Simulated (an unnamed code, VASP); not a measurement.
# HfB in VASP and in the unnamed code

Contents of INCAR:

```
SYSTEM = HfB
  PREC = Accurate
  ENCUT = 520
  EDIFF = 1E-7
  ISMEAR = 0
  SIGMA = 0.15
  LREAL = .FALSE.
  LASPH = .TRUE.
  NELM = 100
  ALGO = Normal
  ISIF = 2
  LWAVE = .FALSE.
  LCHARG = .TRUE.
  GGA = PE
  LELF = .TRUE.
  LVHAR = .TRUE.
  NBANDS = 14
```

Contents of KPOINTS:

```
Automatic mesh
0
G
  16 16 16
  0 0 0
```

File POSCAR:

```
HfB
1.0
    0.0000000000      2.4168788130      2.4168788130
    2.3322880545      0.0000000000      2.4168788130
    2.3322880545      2.4168788130      0.0000000000
Hf B
1 1
Direct
    0.5000000000      0.5000000000      0.5000000000
    0.0000000000      0.0000000000      0.0000000000
```

Input for the unnamed code:

```yaml
crystal:
  lattice:
    - [0.0, 2.416878813, 2.416878813]
    - [2.3322880545, 0.0, 2.416878813]
    - [2.3322880545, 2.416878813, 0.0]
  atoms:
    - { symbol: Hf, position: [0.5, 0.5, 0.5] }
    - { symbol: B, position: [0.0, 0.0, 0.0] }
basis:
  ecutwfc: 520.0
kpoints:
  mp_grid: { grid: [16, 16, 16] }
hamiltonian:
  xc: pbe
scf:
  occupations: { method: gaussian, width: 0.15 }
output:
  forces: true
  stress: true
  eigenvalues: true
```

Change from the starting cell: mode 4 frozen in at +0.000 Å, normal strain along x -0.0350.

Alike in both runs: task single point; functional PBE; k mesh 16 × 16 × 16; occupations gaussian, width 0.15 eV; no spin polarisation.

|  | VASP | unnamed code |
| --- | --- | --- |
| version | VASP 6.6.1 | unnamed code |
| potentials or method | VASP PAW PBE potentials, release 64 (Hf_pv, B) | scalar-relativistic, plane waves, PAW |
| plane-wave cutoff (eV) | 520 | 520 |
| valence electrons in the cell | 13 | 29 |

|  | VASP | unnamed code | unnamed code less VASP |
| --- | --- | --- | --- |
| gap on the k mesh at the Fermi level (eV) | none | none | - |
| pressure (GPa) | 7.2 | 6.9 | -0.28 |
| traceless stress, the component that is largest in VASP (GPa) | 9.31 | 9.19 | -0.120 |

A gap of «none» marks a metal or a gap that the smearing closes. The functional is the same, so the differences come from potentials, cutoffs and numerics. VASP's potentials hold 13 valence electrons a cell and the unnamed code's 29, so a difference there can come from the potentials and not from the codes.

Neither program's run includes spin-orbit coupling.

Time and hardware:

|  | VASP | unnamed code |
| --- | --- | --- |
| wall time | not given | 13 s |
| run on | 1 core | 1 thread |
| processor | Intel Xeon 6975P-C (Granite Rapids) | Arm Neoverse V1 |
| launch command | `mpirun -np 1 vasp_std > vasp.out` | `dft run input.yaml --threads 1 --pin off --max-ram 2048MiB --backend cpu --events-out ev --progress --plain --runs-dir out` |

Each time is that of a single run on a host shared with other jobs, which can slow it. A run may also have computed things that aren't shown. The unnamed code was a development build.
